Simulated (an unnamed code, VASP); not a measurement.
## Hg2SeO: VASP beside the unnamed code

File POSCAR:

```
Hg2SeO
1.0
    4.0755802718      0.0000000000      0.0000000000
    0.0000000000      4.0755802718      0.0000000000
    0.0000000000      0.0000000000      5.5108812283
O Hg Se
1 2 1
Direct
    0.0000000000      0.0000000000      0.0000000000
    0.0000000000      0.5000000000      0.8050886442
    0.5000000000      0.0000000000      0.1949113558
    0.5000000000      0.5000000000      0.5000000000
```

File INCAR.step1:

```
PREC     = Accurate       # precision mode
ENCUT    = 660            # plane-wave cutoff, eV
ISMEAR   = -1             # smearing method
SIGMA    = 0.02           # smearing width, eV
LREAL    = F              # projectors in reciprocal space
LASPH    = T              # aspherical terms in the spheres
NELM     = 120            # most SCF steps
NBANDS   = 26             # bands
GGA      = PE             # functional
ALGO     = Normal         # electronic algorithm
EDIFF    = 1E-5           # SCF threshold, eV
LWAVE    = T              # write WAVECAR
LCHARG   = F              # write CHGCAR
GGA_COMPAT= F
```

File INCAR.step2:

```
PREC     = Accurate       # precision mode
ENCUT    = 660            # plane-wave cutoff, eV
EDIFF    = 1E-6           # SCF threshold, eV
ISMEAR   = -1             # smearing method
SIGMA    = 0.02           # smearing width, eV
LREAL    = F              # projectors in reciprocal space
LASPH    = T              # aspherical terms in the spheres
NELM     = 120            # most SCF steps
ALGO     = Normal         # electronic algorithm
ISIF     = 2              # what is computed and relaxed
LWAVE    = F              # write WAVECAR
LCHARG   = T              # write CHGCAR
METAGGA  = R2SCAN         # meta-GGA
LMIXTAU  = T            
LELF     = T              # ELF
LVHAR    = T            
NBANDS   = 26             # bands
ISTART   = 1            
GGA_COMPAT= F
```

KPOINTS

```
regular mesh
0
Gamma
  5 5 5
```

Input for the unnamed code:

```yaml
crystal:
  lattice:
    - [4.0755802718, 0.0, 0.0]
    - [0.0, 4.0755802718, 0.0]
    - [0.0, 0.0, 5.5108812283]
  atoms:
    - { symbol: O, position: [0.0, 0.0, 0.0] }
    - { symbol: Hg, position: [0.0, 0.5, 0.8050886442] }
    - { symbol: Se, position: [0.5, 0.5, 0.5] }
    - { symbol: Hg, position: [0.5, 0.0, 0.1949113558] }
kpoints:
  mp_grid: { grid: [5, 5, 5] }
hamiltonian:
  xc: r2scan
scf:
  occupations: { method: fermi_dirac, width: 0.02 }
  n_extra_bands: 5
output:
  forces: true
  stress: true
  eigenvalues: true
```

Alike in both runs: task single point; functional r2SCAN; k mesh 5 × 5 × 5; occupations fermi-dirac, width 0.02 eV; no spin polarisation.

|  | VASP | unnamed code |
| --- | --- | --- |
| version | VASP 6.6.1 | unnamed code |
| potentials or method | VASP PAW PBE potentials, release 64 (O, Hg, Se) | plane waves |
| plane-wave cutoff (eV) | 660 | 500 |
| valence electrons in the cell | 36 | 62 |

VASP gave:

| Quantity | Value |
| --- | --- |
| pressure (GPa) | 0.6 |
| rms of the force components (eV/Å) | 0.019 |

Estimate the unnamed code's values.

pressure (GPa): 0.0; rms of the force components (eV/Å): 0.000.

VASP's potentials were made for PBE, not for r2SCAN. VASP's potentials hold 36 valence electrons a cell and the unnamed code's 62, so a difference there can come from the potentials and not from the codes.

Neither program's run includes spin-orbit coupling.

Run times:

- unnamed code: 7 s of wall time on 4 threads (processor not recorded), started by `dft run input.yaml --threads 4 --pin off --max-ram 3686MiB --backend cpu --events-out ev --progress --plain --runs-dir out`.

Each time is that of a single run on a shared host, so it is rough. A time includes anything else that the run computed. The unnamed code was a development build.
